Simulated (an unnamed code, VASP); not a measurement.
## Two plane-wave programs on Cu6H

The input INCAR:

```
PREC = Accurate ; ENCUT = 520
EDIFF = 1E-7 ; ISMEAR = 0
SIGMA = 0.1 ; LREAL = F
LASPH = T ; NELM = 100
ALGO = Normal ; ISIF = 2
LWAVE = F ; LCHARG = F
LDIPOL = T ; IDIPOL = 3
DIPOL = 0.5 0.5 0.289 ; GGA = PE
NBANDS = 80
```

The input KPOINTS:

```
Automatic mesh
0
Gamma
  5 5 1
```

File POSCAR:

```
Cu6H
1.0
    5.1332392722      0.0000000000      0.0000000000
    0.0000000000      5.1332392722      0.0000000000
    0.0000000000      0.0000000000     21.5289058579
Cu H
12 2
Direct
    0.2500000000      0.2500000000      0.1857967157
    0.2500000000      0.7500000000      0.1857967157
    0.7500000000      0.2500000000      0.1857967157
    0.7500000000      0.7500000000      0.1857967157
    0.0000000000      0.0000000000      0.2677566944
    0.0000000000      0.5000000000      0.2677566944
    0.5000000000      0.0000000000      0.2677566944
    0.5000000000      0.5000000000      0.2677566944
    0.2500000000      0.2500000000      0.3497114952
    0.2500000000      0.7500000000      0.3497114952
    0.7500000000      0.2500000000      0.3497114952
    0.7500000000      0.7500000000      0.3497114952
    0.1604853728      1.0000000000      0.4152048375
    0.3395146272      1.0000000000      0.4152048375
```

Input for the unnamed code:

```yaml
crystal:
  lattice:
    - [5.1332392722, 0.0, 0.0]
    - [0.0, 5.1332392722, 0.0]
    - [0.0, 0.0, 21.5289058579]
  atoms:
    - { symbol: Cu, position: [0.25, 0.25, 0.1857967157] }
    - { symbol: Cu, position: [0.25, 0.75, 0.1857967157] }
    - { symbol: Cu, position: [0.75, 0.25, 0.1857967157] }
    - { symbol: Cu, position: [0.75, 0.75, 0.1857967157] }
    - { symbol: Cu, position: [0.0, 0.0, 0.2677566944] }
    - { symbol: Cu, position: [0.0, 0.5, 0.2677566944] }
    - { symbol: Cu, position: [0.5, 0.0, 0.2677566944] }
    - { symbol: Cu, position: [0.5, 0.5, 0.2677566944] }
    - { symbol: Cu, position: [0.25, 0.25, 0.3497114952] }
    - { symbol: Cu, position: [0.25, 0.75, 0.3497114952] }
    - { symbol: Cu, position: [0.75, 0.25, 0.3497114952] }
    - { symbol: Cu, position: [0.75, 0.75, 0.3497114952] }
    - { symbol: H, position: [0.1604853728, 1.0, 0.4152048375] }
    - { symbol: H, position: [0.3395146272, 1.0, 0.4152048375] }
basis:
  ecutwfc: 420
kpoints:
  mp_grid: { grid: [5, 5, 1] }
hamiltonian:
  xc: pbe
scf:
  occupations: { method: gaussian, width: 0.1 }
output:
  forces: true
  eigenvalues: true
efield:
  axis: 3
  dipole_correction: true
  ramp_width: 0.04
```

Alike in both runs: task single point; functional PBE; k mesh 5 × 5 × 1; occupations gaussian, width 0.1 eV; no spin polarisation.

|  | VASP | unnamed code |
| --- | --- | --- |
| version | VASP 6.6.1 | unnamed code |
| potentials or method | VASP PAW PBE potentials, release 64 (Cu, H) | scalar-relativistic, plane waves, PAW |
| plane-wave cutoff (eV) | 520 | 420 |
| valence electrons in the cell | 134 | 230 |

|  | VASP | unnamed code | unnamed code less VASP |
| --- | --- | --- | --- |
| gap on the k mesh at the Fermi level (eV) | none | none | - |
| rms of the force components (eV/Å) | 0.250 | 0.248 | -0.0016 |

Atom by atom the forces differ by 0.011 eV/Å (rms over components). A gap of «none» marks a metal or a gap that the smearing closes. VASP's potentials hold 134 valence electrons a cell and the unnamed code's 230, so a difference there can come from the potentials and not from the codes.

How long it took:

- unnamed code: 18 s of wall time on 4 threads of an Arm Neoverse V2, started by `dft run input.yaml --threads 4 --pin off --max-ram 12288MiB --backend cpu --events-out ev --progress --plain --runs-dir out`.

Each run was timed once on a host shared with other jobs, which can slow it. A time includes anything else that the run computed. The unnamed code was a development build. These times show the scale of the cost.
